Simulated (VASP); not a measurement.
BeB2N:

```xyz
4
Lattice="1.9000 -1.5224 0.0000 1.9000 1.5224 0.0000 -1.1428 0.0000 5.4552" Properties=species:S:1:pos:R:3 pbc="T T T"
Be    0.0000    0.0000    0.0000
B     0.3786    0.7612    2.7276
B     0.3786   -0.7612    2.7276
N     1.3286    0.0000    2.7276
```

The cell was generated, and may not be a known phase.

- Program: VASP 6.6.1
- Task: relaxation of cell and atoms
- Functional: PBE
- Potentials or basis: VASP PAW PBE potentials, release 64 (Be, B_h, N_h)
- Cutoff: 1330 eV
- k mesh: 8 × 8 × 4
- Occupations: gaussian, width 0.1 eV
- Spin: no spin polarisation

At the start: pressure 142.3 GPa; volume 7.89 Å³/atom.

Question: How do energy, volume and symmetry change on relaxing?

Answer: Over 60 steps the energy falls by 2565.3 meV/atom and the volume is 7.09 Å³/atom (-10.1 %); space group C2/m (No. 12, to 0.1 Å) before and after.

Step by step:
```csv
step,energy change (eV),largest force (eV/Å),pressure (GPa),volume (Å³)
1,0.0000,0.0000,142.32,31.56
3,-7.2542,0.0000,-5.88,48.58
5,-7.2656,0.0000,-3.40,47.67
7,-8.3634,0.0000,0.26,43.75
9,-8.3671,0.0000,-0.12,43.91
11,-8.5600,0.0000,-6.80,42.86
13,-7.8454,0.0000,0.30,34.35
15,-9.1743,0.0000,-13.13,37.78
17,-9.2167,0.0000,-14.39,38.96
19,-9.2591,0.0000,-12.67,37.98
21,-9.3645,0.0000,-7.80,36.74
23,-9.4159,0.0000,-0.48,35.20
25,-9.4169,0.0000,-0.14,35.11
27,-9.4266,0.0000,0.33,34.83
29,-9.4682,0.0000,2.50,33.67
31,-9.4462,0.0000,13.11,28.03
33,-9.5470,0.0000,9.42,29.41
35,-9.5483,0.0000,9.41,29.38
37,-9.5533,0.0000,9.33,29.26
39,-9.5539,0.0000,9.19,28.77
41,-9.5634,0.0000,9.09,28.97
43,-9.6068,0.0000,8.15,29.07
45,-9.7522,0.0000,4.74,29.46
47,-10.0244,0.0000,-5.17,30.85
49,-10.0651,0.0000,-4.88,30.70
51,-10.1229,0.0000,15.75,27.18
53,-10.1955,0.0000,5.13,28.50
55,-10.1825,0.0000,1.80,27.20
57,-10.2574,0.0000,1.74,28.11
59,-10.2605,0.0000,-0.58,28.42
60,-10.2612,0.0000,-0.35,28.36
```

Final structure:
```yaml
crystal:
  lattice:
    - [3.06965, -1.60963, 0.93640]
    - [3.06965, 1.60963, 0.93640]
    - [-0.98218, 0.00000, 2.57009]
  atoms:
    - { symbol: Be, position: [0.00000, 0.00000, 0.00000] }
    - { symbol: B, position: [0.00000, 0.50000, 0.50000] }
    - { symbol: B, position: [0.50000, 0.00000, 0.50000] }
    - { symbol: N, position: [0.50000, 0.50000, 0.50000] }
```

Caveat: a cell axis changed by over 15 % at a fixed basis, so the end point is rough; an odd number of electrons without spin polarisation forces a metal; a magnetic or distorted state may lie lower.

Cost: the PBE cell relaxation behind this (4 atoms in its input) took 39 min of wall time on one MPI rank of Intel Xeon Platinum 8559C (Emerald Rapids). Command: `mpirun -np 1 vasp_std > vasp.out`. The host was shared with other jobs, which can slow a run.
